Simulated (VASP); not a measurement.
# MgCd3O2 (P6/mmm) in VASP: notebook

The runs below take MgCd3O2 through single point, with PBE.

All numbers are computed with VASP 6.6.1; they aren't measurements. Logs are shortened: lines on timing, memory, paths and dates and some standing lists are left out, and cuts for length are marked.

### 1 The cell of the first run

The structure is hexagonal, space group P6/mmm (No. 191). Conventional cell: a = 6.347 Å, b = 6.347 Å, c = 3.105 Å, α = 90.00°, β = 90.00°, γ = 120.00°. Mg (site symmetry 6/mmm) has 2 Mg at 3.11 Å and 12 Cd at 3.53 Å and 6 O at 3.66 Å within 4.1 Å. Cd (site symmetry mmm) has 4 O at 2.40 Å and 6 Cd at 3.11 to 3.17 Å within 3.2 Å. O (site symmetry -6m2) has 6 Cd at 2.40 Å and 2 O at 3.11 Å within 3.2 Å.

The cell was generated, and may not be a known phase.

### 2 Single point, PBE

Contents of INCAR:

```
ALGO     = Normal         # electronic algorithm
EDIFF    = 1E-6           # SCF threshold, eV
ENCUT    = 600            # plane-wave cutoff, eV
GGA      = PE             # functional
GGA_COMPAT= False        
ISIF     = 2              # what is computed and relaxed
ISMEAR   = 0              # smearing method
LASPH    = True           # aspherical terms in the spheres
LCHARG   = True           # write CHGCAR
LELF     = True           # ELF
LREAL    = False          # projectors in reciprocal space
LVHAR    = True         
LWAVE    = False          # write WAVECAR
NBANDS   = 34             # bands
NELM     = 120            # most SCF steps
PREC     = Accurate       # precision mode
SIGMA    = 0.2            # smearing width, eV
```

Contents of KPOINTS:

```
k-points
0
Gamma
  3 3 5
```

Contents of POSCAR:

```
MgCd3O2
1.0
    6.3466572667      0.0000000032      0.0000000000
   -3.1733286361      5.4963664205      0.0000000000
    0.0000000000      0.0000000000      3.1054364838
Mg Cd O
1 3 2
Direct
    0.0000000000      0.0000000000      0.0000000000
    0.5000000000      0.0000000000      0.5000000000
    0.5000000000      0.5000000000      0.5000000000
    0.0000000000      0.5000000000      0.5000000000
    0.3333333333      0.6666666667      0.0000000000
    0.6666666667      0.3333333333      0.0000000000
```

Potentials or basis: VASP PAW PBE potentials, release 64 (Mg, Cd, O).

Launch:

```console
$ cat potpaw_PBE.64/Mg/POTCAR potpaw_PBE.64/Cd/POTCAR potpaw_PBE.64/O/POTCAR > POTCAR
$ mpirun -np 1 vasp_std > vasp.out
```

OUTCAR:

```text
EDIFF = 1E-6
   ENCUT = 600
   GGA = PE
   ISIF = 2
   ISMEAR = 0
   LASPH = True
   LREAL = False
   NELM = 120
   PREC = Accurate

 ion  position               nearest neighbor table
   1  0.000  0.000  0.000-   2 3.53   2 3.53   2 3.53   2 3.53   4 3.53   4 3.53   4 3.53   4 3.53
                             3 3.53   3 3.53   3 3.53   3 3.53
   2  0.500  0.000  0.500-   5 2.40   6 2.40   5 2.40   6 2.40   3 3.17   3 3.17   4 3.17   4 3.17
                             1 3.53   1 3.53   1 3.53   1 3.53
   3  0.500  0.500  0.500-   5 2.40   6 2.40   5 2.40   6 2.40   4 3.17   4 3.17   2 3.17   2 3.17
                             1 3.53   1 3.53   1 3.53   1 3.53
   4  0.000  0.500  0.500-   5 2.40   6 2.40   5 2.40   6 2.40   3 3.17   3 3.17   2 3.17   2 3.17
                             1 3.53   1 3.53   1 3.53   1 3.53
   5  0.333  0.667  0.000-   4 2.40   4 2.40   2 2.40   2 2.40   3 2.40   3 2.40
   6  0.667  0.333  0.000-   4 2.40   4 2.40   2 2.40   2 2.40   3 2.40   3 2.40

  LATTYP: Found a hexagonal cell.
 ALAT       =     6.3466572667
 C/A-ratio  =     0.4893026917

  Lattice vectors:

 A1 = (   6.3466572667,   0.0000000032,   0.0000000000)
 A2 = (  -3.1733286361,   5.4963664205,   0.0000000000)
 A3 = (   0.0000000000,   0.0000000000,   3.1054364838)

Analysis of symmetry for initial positions (statically):
=====================================================================
 Subroutine PRICEL returns:
 Original cell was already a primitive cell.

 Routine SETGRP: Setting up the symmetry group for a
 hexagonal supercell.

 Subroutine GETGRP returns: Found 24 space group operations
 (whereof 24 operations were pure point group operations)
 out of a pool of 24 trial point group operations.

The static configuration has the point symmetry D_6h.

Analysis of symmetry for dynamics (positions and initial velocities):
=====================================================================
 Subroutine PRICEL returns:
 Original cell was already a primitive cell.

 Routine SETGRP: Setting up the symmetry group for a
 hexagonal supercell.

 Subroutine GETGRP returns: Found 24 space group operations
 (whereof 24 operations were pure point group operations)
 out of a pool of 24 trial point group operations.

The dynamic configuration has the point symmetry D_6h.

 Subroutine INISYM returns: Found 24 space group operations
 (whereof 24 operations are pure point group operations),
 and found     1 'primitive' translations

----------------------------------------------------------------------------------------

                                     Primitive cell

  volume of cell :     108.3287

  direct lattice vectors                    reciprocal lattice vectors
     6.346657267  0.000000003  0.000000000     0.157563259  0.090969190  0.000000000
    -3.173328636  5.496366421  0.000000000    -0.000000000  0.181938380  0.000000000
     0.000000000  0.000000000  3.105436484     0.000000000  0.000000000  0.322015924

  length of vectors
     6.346657267  6.346657267  3.105436484     0.181938380  0.181938380  0.322015924

  position of ions in fractional coordinates (direct lattice)
     0.000000000  0.000000000  0.000000000
     0.500000000  0.000000000  0.500000000
     0.500000000  0.500000000  0.500000000
     0.000000000  0.500000000  0.500000000
     0.333333333  0.666666667  0.000000000
     0.666666667  0.333333333  0.000000000

  ion indices of the primitive-cell ions
   primitive index   ion index
                 1           1
                 2           2
                 3           3
                 4           4
                 5           5
                 6           6

----------------------------------------------------------------------------------------

 KPOINTS: k-points

Automatic generation of k-mesh.
 Grid dimensions read from file:
 generate k-points for:    3    3    5

 Generating k-lattice:

  Cartesian coordinates                     Fractional coordinates (reciprocal lattice)
     0.052521086  0.030323063  0.000000000     0.333333333  0.000000000  0.000000000
    -0.000000000  0.060646127  0.000000000     0.000000000  0.333333333  0.000000000
     0.000000000  0.000000000  0.064403185     0.000000000  0.000000000  0.200000000

  Length of vectors
     0.060646127  0.060646127  0.064403185

  Shift w.r.t. Gamma in fractional coordinates (k-lattice)
     0.000000000  0.000000000  0.000000000

 Subroutine IBZKPT returns following result:
 ===========================================

 Found      9 irreducible k-points:

 Following reciprocal coordinates:
            Coordinates               Weight
  0.000000  0.000000  0.000000      1.000000
  0.333333 -0.000000  0.000000      6.000000
  0.333333  0.333333  0.000000      2.000000
  0.000000  0.000000  0.200000      2.000000
  0.333333 -0.000000  0.200000     12.000000
  0.333333  0.333333  0.200000      4.000000
  0.000000  0.000000  0.400000      2.000000
  0.333333 -0.000000  0.400000     12.000000
  0.333333  0.333333  0.400000      4.000000
   k-points           NKPTS =      9   k-points in BZ     NKDIM =      9   number of bands    NBANDS=     34
   number of dos      NEDOS =    301   number of ions     NIONS =      6
   total plane-waves  NPLWV =  81648
   dimension x,y,z NGX =    54 NGY =   54 NGZ =   28
   dimension x,y,z NGXF=   108 NGYF=  108 NGZF=   56
   ions per type =               1   3   2
   NGX,Y,Z   is equivalent  to a cutoff of  14.14, 14.14, 14.99 a.u.
   NGXF,Y,Z  is equivalent  to a cutoff of  28.29, 28.29, 29.98 a.u.
 SYSTEM =  unknown system
   PREC   = accura    normal or accurate (medium, high low for compatibility)
   ISTART =      0    job   : 0-new  1-cont  2-samecut
   ICHARG =      2    charge: 1-file 2-atom 10-const
   ISPIN  =      1    spin polarized calculation?
   LNONCOLLINEAR =      F non collinear calculations
   LSORBIT =      F    spin-orbit coupling
   LASPH  =      T    aspherical Exc in radial PAW
   ENCUT  =  600.0 eV  44.10 Ry    6.64 a.u.  12.68 12.68  6.20*2*pi/ulx,y,z
   NELM   =    120;   NELMIN=  2; NELMDL= -5     # of ELM steps
   EDIFF  = 0.1E-05   stopping-criterion for ELM
   LREAL  =      F    real-space projection
[... 7 lines left out ...]
   TEBEG  =    0.0;   TEEND  =   0.0 temperature during run
   PSTRESS=    0.0 pullay stress
   NELECT =      50.0000    total number of electrons
   NUPDOWN=      -1.0000    fix difference up-down
   EMIN   =  10.00;   EMAX   =-10.00  energy-range for DOS
   EFERMI =   0.00;   METHOD = LEGACY
   ISMEAR =     0;   SIGMA  =   0.20  broadening in eV -4-tet -1-fermi 0-gaus
   EFERMI_NEDOS =   21; number of points for ismear=-14 and -15
   IALGO  =     38    algorithm
   IMIX   =      4    mixing-type and parameters
     AMIX     =   0.40;   BMIX     =  1.00
     AMIX_MAG =   1.60;   BMIX_MAG =  1.00
  volume/ion in A,a.u.               =      18.05       121.84
  Fermi-wavevector in a.u.,A,eV,Ry     =   1.265174  2.390833 21.778384  1.600666
  Thomas-Fermi vector in A             =   2.398441
   LORBIT       =      0    0 simple, 1 ext, 2 COOP (PROOUT), +10 PAW based schemes
   GGA     = PE    functional components
   LHFCALC =     F    Hartree Fock is set to
   AEXX    =    0.0000 exact exchange contribution
   IVDW    =     0    specifies the selected vdW correction
   LEPSILON=     F    determine dielectric tensor
   LRPA    =     F    only Hartree local field effects (RPA)
 non-spin polarized calculation
 Gauss-broadening in eV      SIGMA  =   0.20
  energy-cutoff  :      600.00
  volume of cell :      108.33
 maximum number of plane-waves:      3648
 NGX is ok and might be reduce to    54
   NGX = 25   NGY = 25   NGZ = 13

 number of electron      50.0000014 magnetization

 Free energy of the ion-electron system (eV)
  ---------------------------------------------------
  ext. energy  EPLUGINS =         0.00000000
  ---------------------------------------------------
  free energy    TOTEN  =       -15.89564946 eV

  energy without entropy =      -15.83803554  energy(sigma->0) =      -15.86684250

 E-fermi :   2.9748     XC(G=0): -10.2204

 val. band max:        2.8525409134   @ k =   0.3333  -0.0000   0.0000
 cond. band min:       3.0100768737   @ k =   0.3333  -0.0000   0.0000
 fundamental gap:      0.1575359603
 Fermi energy:         2.9748260946

 k-point     1 :       0.0000    0.0000    0.0000
  band No.  band energies     occupation
      1     -15.8684      2.00000
      2     -15.4815      2.00000
      3      -6.5951      2.00000
      4      -6.5878      2.00000
      5      -6.5878      2.00000
      6      -6.4449      2.00000
[... 26 lines left out ...]
     33      12.4182      0.00000
     34      12.4272      0.00000

 k-point     2 :       0.3333   -0.0000    0.0000
  band No.  band energies     occupation
      1     -15.7893      2.00000
      2     -15.5663      2.00000
      3      -6.5548      2.00000
      4      -6.5357      2.00000
      5      -6.4978      2.00000
      6      -6.4185      2.00000
[... 26 lines left out ...]
     33      12.3587      0.00000
     34      12.3778      0.00000

 k-point     3 :       0.3333    0.3333    0.0000
  band No.  band energies     occupation
      1     -15.6792      2.00000
      2     -15.6792      2.00000
      3      -6.5488      2.00000
      4      -6.4800      2.00000
      5      -6.4800      2.00000
      6      -6.3591      2.00000
[... 26 lines left out ...]
     33      10.9254      0.00000
     34      10.9254      0.00000
[... 149 lines left out ...]
 k-point     8 :       0.3333   -0.0000    0.4000
  band No.  band energies     occupation
      1     -15.4281      2.00000
      2     -15.3725      2.00000
      3      -6.7466      2.00000
      4      -6.4406      2.00000
      5      -6.4141      2.00000
      6      -6.2760      2.00000
[... 26 lines left out ...]
     33       8.5008      0.00000
     34       9.2841      0.00000

 k-point     9 :       0.3333    0.3333    0.4000
  band No.  band energies     occupation
      1     -15.4001      2.00000
      2     -15.4001      2.00000
      3      -6.4478      2.00000
      4      -6.4478      2.00000
      5      -6.3247      2.00000
      6      -6.3200      2.00000
[... 26 lines left out ...]
     33       8.9283      0.00000
     34      10.0732      0.00000

------------------------ aborting loop because EDIFF is reached ----------------------------------------

  FORCE on cell =-STRESS in cart. coord.  units (eV):
  Direction    XX          YY          ZZ          XY          YZ          ZX
  --------------------------------------------------------------------------------------
  -------------------------------------------------------------------------------------
  Total        0.4126352      0.4126352      0.3542628      0.0000000      0.0000000      0.0000000
  in kB        6.1028617      6.1028617      5.2395355      0.0000000      0.0000000      0.0000000
  external PRESSURE =       5.8150863 kB  Pullay stress =       0.0000000 kB

 VOLUME and BASIS-vectors are now :
 -----------------------------------------------------------------------------
  energy-cutoff  :      600.00
  volume of cell :      108.33
      direct lattice vectors                 reciprocal lattice vectors
     6.346657267  0.000000003  0.000000000     0.157563259  0.090969190  0.000000000
    -3.173328636  5.496366421  0.000000000    -0.000000000  0.181938380  0.000000000
     0.000000000  0.000000000  3.105436484     0.000000000  0.000000000  0.322015924

 POSITION                                       TOTAL-FORCE (eV/Angst)
 -----------------------------------------------------------------------------------
      0.00000      0.00000      0.00000        -0.000000      0.000000     -0.000000
      3.17333      0.00000      1.55272        -0.000000      0.000000     -0.000000
      1.58666      2.74818      1.55272        -0.000000      0.000000     -0.000000
     -1.58666      2.74818      1.55272        -0.000000      0.000000     -0.000000
     -0.00000      3.66424      0.00000         0.000000     -0.000000     -0.000000
      3.17333      1.83212      0.00000         0.000000      0.000000      0.000000
 -----------------------------------------------------------------------------------
    total drift:                                0.000000      0.000000      0.000000

  FREE ENERGIE OF THE ION-ELECTRON SYSTEM (eV)
  ---------------------------------------------------
  free  energy   TOTEN  =       -15.8956494641 eV

  energy  without entropy=      -15.8380355388  energy(sigma->0) =      -15.86684250
```

It took 53 s on 1 thread of Intel Xeon 8481C, shared host; peak memory 0.28 GiB.

Results:

| Item | Value |
| --- | --- |
| Free energy | -15.8956 eV |
| Pressure | 0.6 GPa |
| Band gap on the k mesh | zero (bands 25 and 26 overlap by 2.48 eV) |

Caveat: the k points lie up to 0.40 Å⁻¹ apart, too coarse for converged energies and pressures of a metal.

### 3 Single point, PBE

This run uses another cell than the first one, of 26.96 Å³/atom.

Contents of INCAR:

```
SYSTEM = MgCd3O2
PREC = Accurate
ENCUT = 600
EDIFF = 1E-6
ISMEAR = 0
SIGMA = 0.2
LREAL = .False.
LASPH = .True.
NELM = 120
ALGO = Normal
ISIF = 2
LWAVE = .False.
LCHARG = .True.
GGA = PE
LELF = .True.
LVHAR = .True.
NBANDS = 34
GGA_COMPAT = .False.
```

Contents of KPOINTS:

```
Automatic mesh
0
Gamma
  4 4 3
  0 0 0
```

Contents of POSCAR:

```
MgCd3O2
1.0
    5.3994140023      0.0000000035      0.0000000000
   -2.6997070041      4.6760296898      0.0000000000
    0.0000000000      0.0000000000      6.4064442889
Mg Cd O
1 3 2
Direct
    0.0000000000      0.0000000000      0.5000000000
    0.5000000000      0.0000000000      0.0000000000
    0.0000000000      0.5000000000      0.0000000000
    0.5000000000      0.5000000000      0.0000000000
    0.0000000000      0.0000000000      0.7890043818
    0.0000000000      0.0000000000      0.2109956182
```

Potentials or basis: VASP PAW PBE potentials, release 64 (Mg, Cd, O).

Launch:

```console
$ cat potpaw_PBE.64/Mg/POTCAR potpaw_PBE.64/Cd/POTCAR potpaw_PBE.64/O/POTCAR > POTCAR
$ mpirun -np 1 vasp_std > vasp.out
```

Run time: 81 s. Hardware: 1 thread of Intel Xeon (Emerald Rapids), shared host; peak memory 0.36 GiB.

The run converged. Its results:

```
Free energy            : -15.6689 eV
Pressure               : -0.1 GPa
Largest force          : 0.020 eV/Å
Band gap on the k mesh : 0.16 eV
```

Forces in eV/Å, atoms in the order of the input:
```
Mg   0.000  0.000  0.000
Cd   0.000  0.000  0.000
Cd   0.000  0.000  0.000
Cd   0.000  0.000  0.000
O    0.000  0.000  0.020
O    0.000  0.000 -0.020
```

Stress tensor (GPa, compression positive):
```
-0.14  0.00  0.00
 0.00 -0.14  0.00
 0.00  0.00 -0.01
```

Levels at points of the mesh, in eV from the valence-band top:
| k point | band 22 | band 23 | band 24 | band 25 | band 26 | band 27 | band 28 | band 29 |
| --- | --- | --- | --- | --- | --- | --- | --- | --- |
| (0.00, 0.00, 0.00) | -0.90 | -0.90 | -0.55 | -0.02 | 0.94 | 2.37 | 2.75 | 2.75 |
| (0.50, 0.00, 0.00) | -1.44 | -1.02 | -0.52 | -0.26 | 2.21 | 2.52 | 3.16 | 3.39 |

A k mesh can miss the band edges.

[end of part 1 of 2]

The gap in the log of VASP goes by the Fermi energy; the results here count the filled bands.